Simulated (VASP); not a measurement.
# Ta (Fm-3m) in VASP: single point with r2SCAN

Aim: the single point of Ta with r2SCAN.

All numbers are computed with VASP 6.6.1; they aren't measurements. Logs are shortened: lines on timing, memory, paths and dates and some standing lists are left out, and cuts for length are marked.

### Step 1. The cell of the first run

The structure is cubic, space group Fm-3m (No. 225). Conventional cell: a = 4.176 Å, b = 4.176 Å, c = 4.176 Å, α = 90.00°, β = 90.00°, γ = 90.00°. Within 3.9 Å of Ta (site symmetry m-3m) lie 12 Ta at 2.95 Å.

This isn't the form of Ta at room conditions, which is bcc.

### Step 2. Single point, r2SCAN

POSCAR

```
Ta
1.0
    0.0000000000      2.0878328743      2.0878328743
    2.0878328743      0.0000000000      2.0878328743
    2.0878328743      2.0878328743      0.0000000000
Ta
1
Direct
    0.0000000000      0.0000000000      0.0000000000
```

INCAR.step1

```
ALGO     = Normal         # electronic algorithm
EDIFF    = 1E-5           # SCF threshold, eV
ENCUT    = 550            # plane-wave cutoff, eV
GGA      = PE             # functional
GGA_COMPAT= F            
ISMEAR   = 0              # smearing method
LASPH    = T              # aspherical terms in the spheres
LCHARG   = F              # write CHGCAR
LREAL    = F              # projectors in reciprocal space
LWAVE    = T              # write WAVECAR
NBANDS   = 12             # bands
NELM     = 120            # most SCF steps
PREC     = Accurate       # precision mode
SIGMA    = 0.1            # smearing width, eV
```

INCAR.step2

```
ALGO     = Normal         # electronic algorithm
EDIFF    = 1E-6           # SCF threshold, eV
ENCUT    = 550            # plane-wave cutoff, eV
GGA_COMPAT= F            
ISIF     = 2              # what is computed and relaxed
ISMEAR   = 0              # smearing method
ISTART   = 1            
LASPH    = T              # aspherical terms in the spheres
LCHARG   = T              # write CHGCAR
LELF     = T              # ELF
LMIXTAU  = T            
LREAL    = F              # projectors in reciprocal space
LVHAR    = T            
LWAVE    = F              # write WAVECAR
METAGGA  = R2SCAN         # meta-GGA
NBANDS   = 12             # bands
NELM     = 120            # most SCF steps
PREC     = Accurate       # precision mode
SIGMA    = 0.1            # smearing width, eV
```

KPOINTS

```
k-points
0
Gamma
  18 18 18
```

Potentials or basis: VASP PAW PBE potentials, release 64 (Ta_pv).

Launch:

```console
$ cat potpaw_PBE.64/Ta_pv/POTCAR > POTCAR
$ cp INCAR.step1 INCAR
$ mpirun -np 1 vasp_std > vasp.out
$ cp INCAR.step2 INCAR
$ mpirun -np 1 vasp_std > vasp.out
```

OUTCAR:

```text
EDIFF = 1E-6
   ENCUT = 550
   ISIF = 2
   ISMEAR = 0
   ISTART = 1
   LASPH = T
   LREAL = F
   METAGGA = R2SCAN
   NELM = 120
   PREC = Accurate

 ion  position               nearest neighbor table
   1  0.000  0.000  0.000-

  LATTYP: Found a face centered cubic cell.
 ALAT       =     4.1756657486

  Lattice vectors:

 A1 = (   0.0000000000,   2.0878328743,   2.0878328743)
 A2 = (   2.0878328743,   0.0000000000,   2.0878328743)
 A3 = (   2.0878328743,   2.0878328743,   0.0000000000)

Analysis of symmetry for initial positions (statically):
=====================================================================
 Subroutine PRICEL returns:
 Original cell was already a primitive cell.

 Routine SETGRP: Setting up the symmetry group for a
 face centered cubic supercell.

 Subroutine GETGRP returns: Found 48 space group operations
 (whereof 48 operations were pure point group operations)
 out of a pool of 48 trial point group operations.

The static configuration has the point symmetry O_h .

Analysis of symmetry for dynamics (positions and initial velocities):
=====================================================================
 Subroutine PRICEL returns:
 Original cell was already a primitive cell.

 Routine SETGRP: Setting up the symmetry group for a
 face centered cubic supercell.

 Subroutine GETGRP returns: Found 48 space group operations
 (whereof 48 operations were pure point group operations)
 out of a pool of 48 trial point group operations.

The dynamic configuration has the point symmetry O_h .

 Subroutine INISYM returns: Found 48 space group operations
 (whereof 48 operations are pure point group operations),
 and found     1 'primitive' translations

----------------------------------------------------------------------------------------

                                     Primitive cell

  volume of cell :      18.2019

  direct lattice vectors                    reciprocal lattice vectors
     0.000000000  2.087832874  2.087832874    -0.239482770  0.239482770  0.239482770
     2.087832874  0.000000000  2.087832874     0.239482770 -0.239482770  0.239482770
     2.087832874  2.087832874  0.000000000     0.239482770  0.239482770 -0.239482770

  length of vectors
     2.952641567  2.952641567  2.952641567     0.414796325  0.414796325  0.414796325

  position of ions in fractional coordinates (direct lattice)
     0.000000000  0.000000000  0.000000000

  ion indices of the primitive-cell ions
   primitive index   ion index
                 1           1

----------------------------------------------------------------------------------------

 KPOINTS: k-points

Automatic generation of k-mesh.
 Grid dimensions read from file:
 generate k-points for:   18   18   18

 Generating k-lattice:

  Cartesian coordinates                     Fractional coordinates (reciprocal lattice)
    -0.013304598  0.013304598  0.013304598     0.055555556  0.000000000  0.000000000
     0.013304598 -0.013304598  0.013304598     0.000000000  0.055555556  0.000000000
     0.013304598  0.013304598 -0.013304598     0.000000000  0.000000000  0.055555556

  Length of vectors
     0.023044240  0.023044240  0.023044240

  Shift w.r.t. Gamma in fractional coordinates (k-lattice)
     0.000000000  0.000000000  0.000000000

 Subroutine IBZKPT returns following result:
 ===========================================

 Found    195 irreducible k-points:

 Following reciprocal coordinates:
            Coordinates               Weight
  0.000000  0.000000  0.000000      1.000000
  0.055556  0.000000  0.000000      8.000000
  0.111111  0.000000  0.000000      8.000000
  0.166667  0.000000  0.000000      8.000000
  0.222222  0.000000  0.000000      8.000000
  0.277778  0.000000  0.000000      8.000000
[... 16 lines left out ...]
 -0.277778  0.055556  0.000000     24.000000
 -0.222222  0.055556  0.000000     24.000000
 [... further k-points ...]
   k-points           NKPTS =    195   k-points in BZ     NKDIM =    195   number of bands    NBANDS=     12
   number of dos      NEDOS =    301   number of ions     NIONS =      1
   total plane-waves  NPLWV =  13824
   dimension x,y,z NGX =    24 NGY =   24 NGZ =   24
   dimension x,y,z NGXF=    48 NGYF=   48 NGZF=   48
   ions per type =               1
   NGX,Y,Z   is equivalent  to a cutoff of  13.51, 13.51, 13.51 a.u.
   NGXF,Y,Z  is equivalent  to a cutoff of  27.03, 27.03, 27.03 a.u.
 SYSTEM =  unknown system
   PREC   = accura    normal or accurate (medium, high low for compatibility)
   ISTART =      1    job   : 0-new  1-cont  2-samecut
   ICHARG =      0    charge: 1-file 2-atom 10-const
   ISPIN  =      1    spin polarized calculation?
   LNONCOLLINEAR =      F non collinear calculations
   LSORBIT =      F    spin-orbit coupling
   LASPH  =      T    aspherical Exc in radial PAW
   ENCUT  =  550.0 eV  40.42 Ry    6.36 a.u.   5.65  5.65  5.65*2*pi/ulx,y,z
   NELM   =    120;   NELMIN=  2; NELMDL=  0     # of ELM steps
   EDIFF  = 0.1E-05   stopping-criterion for ELM
   LREAL  =      F    real-space projection
   EDIFFG = 0.1E-04   stopping-criterion for IOM
   NSW    =      0    number of steps for IOM
   IBRION =     -1    ionic relax: 0-MD 1-quasi-New 2-CG
   NFREE  =      0    steps in history (QN), initial steepest desc. (CG)
   ISIF   =      2    stress and relaxation
   ISYM   =      2    0-nonsym 1-usesym 2-fastsym
   POTIM  = 0.5000    time-step for ionic-motion
   TEBEG  =    0.0;   TEEND  =   0.0 temperature during run
   PSTRESS=    0.0 pullay stress
   NELECT =      11.0000    total number of electrons
   NUPDOWN=      -1.0000    fix difference up-down
   EMIN   =  10.00;   EMAX   =-10.00  energy-range for DOS
   EFERMI =   0.00;   METHOD = LEGACY
   ISMEAR =     0;   SIGMA  =   0.10  broadening in eV -4-tet -1-fermi 0-gaus
   EFERMI_NEDOS =   21; number of points for ismear=-14 and -15
   IALGO  =     38    algorithm
   IMIX   =      4    mixing-type and parameters
     AMIX     =   0.40;   BMIX     =  1.00
     AMIX_MAG =   1.60;   BMIX_MAG =  1.00
  volume/ion in A,a.u.               =      18.20       122.83
  Fermi-wavevector in a.u.,A,eV,Ry     =   1.384097  2.615565 26.065031  1.915726
  Thomas-Fermi vector in A             =   2.508634
   LORBIT       =      0    0 simple, 1 ext, 2 COOP (PROOUT), +10 PAW based schemes
   METAGGA = R2SCAN    functional components
   LHFCALC =     F    Hartree Fock is set to
   AEXX    =    0.0000 exact exchange contribution
   IVDW    =     0    specifies the selected vdW correction
   LEPSILON=     F    determine dielectric tensor
   LRPA    =     F    only Hartree local field effects (RPA)
 non-spin polarized calculation
 Gauss-broadening in eV      SIGMA  =   0.10
  energy-cutoff  :      550.00
  volume of cell :       18.20
 maximum number of plane-waves:       544
   NGX = 11   NGY = 11   NGZ = 11

 number of electron      11.0000001 magnetization

 Free energy of the ion-electron system (eV)
  ---------------------------------------------------
  ext. energy  EPLUGINS =         0.00000000
  ---------------------------------------------------
  free energy    TOTEN  =       -48.33444928 eV

  energy without entropy =      -48.32896557  energy(sigma->0) =      -48.33170743

 E-fermi :   5.6640     XC(G=0): -13.7046

 val. band max:        5.6582718602   @ k =  -0.4444   0.0556   0.0000
 cond. band min:       5.6852192013   @ k =   0.1111   0.0556   0.0000
 fundamental gap:      0.0269473411
 Fermi energy:         5.6639742411

 k-point     1 :       0.0000    0.0000    0.0000
  band No.  band energies     occupation
      1     -29.0439      2.00000
      2     -29.0439      2.00000
      3     -29.0439      2.00000
      4      -3.0439      2.00000
      5       6.1554      0.00000
      6       6.1554      0.00000
      7       6.1554      0.00000
      8       9.5391      0.00000
      9       9.5391      0.00000
     10      17.2162      0.00000
     11      18.7623      0.00000
     12      24.2061      0.00000

 k-point     2 :       0.0556    0.0000    0.0000
  band No.  band energies     occupation
      1     -29.0826      2.00000
      2     -29.0487      2.00000
      3     -29.0487      2.00000
      4      -2.9091      2.00000
      5       6.0318      0.00000
      6       6.2197      0.00000
      7       6.2197      0.00000
      8       9.4730      0.00000
      9       9.4730      0.00000
     10      17.2162      0.00000
     11      19.0502      0.00000
     12      23.4592      0.00000

 k-point     3 :       0.1111    0.0000    0.0000
  band No.  band energies     occupation
      1     -29.1928      2.00000
      2     -29.0624      2.00000
      3     -29.0624      2.00000
      4      -2.5184      2.00000
      5       5.7111      0.50556
      6       6.3886      0.00000
      7       6.3886      0.00000
      8       9.3212      0.00000
      9       9.3212      0.00000
     10      17.2160      0.00000
     11      19.8160      0.00000
     12      22.1927      0.00000

 k-point     4 :       0.1667    0.0000    0.0000
  band No.  band energies     occupation
      1     -29.3585      2.00000
      2     -29.0833      2.00000
      3     -29.0833      2.00000
      4      -1.9148      2.00000
      5       5.3107      2.00000
      6       6.5789      0.00000
      7       6.5789      0.00000
      8       9.2179      0.00000
      9       9.2179      0.00000
     10      17.2158      0.00000
     11      20.2932      0.00000
     12      21.6141      0.00000

 k-point     5 :       0.2222    0.0000    0.0000
  band No.  band energies     occupation
      1     -29.5567      2.00000
      2     -29.1088      2.00000
      3     -29.1088      2.00000
      4      -1.1774      2.00000
      5       4.9683      2.00000
      6       6.6550      0.00000
      7       6.6550      0.00000
      8       9.3470      0.00000
      9       9.3470      0.00000
     10      17.2151      0.00000
     11      19.4190      0.00000
     12      22.5592      0.00000
[... 228 lines left out ...]
      1     -30.1282      2.00000
      2     -29.2225      2.00000
      3     -29.1829      2.00000
      4       0.6946      2.00000
      5       5.4927      1.98455
      6       6.0254      0.00000
      7       6.1851      0.00000
      8      11.0326      0.00000
      9      11.8787      0.00000
     10      17.0642      0.00000
     11      17.2728      0.00000
     12      19.6504      0.00000

 k-point    22 :      -0.3333    0.0556    0.0000
  band No.  band energies     occupation
      1     -29.9981      2.00000
      2     -29.2080      2.00000
      3     -29.1598      2.00000
      4       0.4237      2.00000
      5       5.0280      2.00000
      6       6.1601      0.00000
      7       6.3654      0.00000
      8      10.2482      0.00000
      9      11.2821      0.00000
     10      17.2053      0.00000
     11      17.7368      0.00000
     12      21.1001      0.00000

 k-point    23 :      -0.2778    0.0556    0.0000
  band No.  band energies     occupation
      1     -29.8256      2.00000
      2     -29.1855      2.00000
      3     -29.1329      2.00000
      4      -0.0969      2.00000
      5       4.7566      2.00000
      6       6.3834      0.00000
      7       6.5868      0.00000
      8       9.4928      0.00000
      9      10.5941      0.00000
     10      17.2130      0.00000
     11      18.4617      0.00000
     12      22.5994      0.00000

 k-point    24 :      -0.2222    0.0556    0.0000
  band No.  band energies     occupation
      1     -29.6293      2.00000
      2     -29.1576      2.00000
      3     -29.1052      2.00000
      4      -0.8132      2.00000
      5       4.8076      2.00000
      6       6.5708      0.00000
      7       6.7520      0.00000
      8       8.9430      0.00000
      9      10.0027      0.00000
     10      17.2148      0.00000
     11      19.3371      0.00000
     12      22.9181      0.00000

 [... further k-points ...]

------------------------ aborting loop because EDIFF is reached ----------------------------------------

  FORCE on cell =-STRESS in cart. coord.  units (eV):
  Direction    XX          YY          ZZ          XY          YZ          ZX
  --------------------------------------------------------------------------------------
  -------------------------------------------------------------------------------------
  Total        0.6061554      0.6061554      0.6061554     -0.0000000      0.0000000      0.0000000
  in kB       53.3552739     53.3552739     53.3552739     -0.0000000      0.0000000      0.0000000
  external PRESSURE =      53.3552739 kB  Pullay stress =       0.0000000 kB

 VOLUME and BASIS-vectors are now :
 -----------------------------------------------------------------------------
  energy-cutoff  :      550.00
  volume of cell :       18.20
      direct lattice vectors                 reciprocal lattice vectors
     0.000000000  2.087832874  2.087832874    -0.239482770  0.239482770  0.239482770
     2.087832874  0.000000000  2.087832874     0.239482770 -0.239482770  0.239482770
     2.087832874  2.087832874  0.000000000     0.239482770  0.239482770 -0.239482770

 POSITION                                       TOTAL-FORCE (eV/Angst)
 -----------------------------------------------------------------------------------
      0.00000      0.00000      0.00000        -0.000000     -0.000000     -0.000000
 -----------------------------------------------------------------------------------
    total drift:                               -0.000000     -0.000000     -0.000000

  FREE ENERGIE OF THE ION-ELECTRON SYSTEM (eV)
  ---------------------------------------------------
  free  energy   TOTEN  =       -48.3344492812 eV

  energy  without entropy=      -48.3289655749  energy(sigma->0) =      -48.33170743
```

Run time: 73 s. Hardware: 1 thread of Intel Xeon 8481C, shared host; peak memory 0.18 GiB.

Results:

```
Free energy            : -48.3344 eV
Pressure               : 5.3 GPa
Band gap on the k mesh : zero (an odd number of electrons rules out a gap without spin polarisation)
```

Caveat: the cell stands under pressure; the PAW data sets were made with another functional, which shifts forces and pressure a little; spin-orbit coupling is left out, which moves the levels of the heavy elements.

The gap in the log of VASP goes by the Fermi energy; the results here count the filled bands.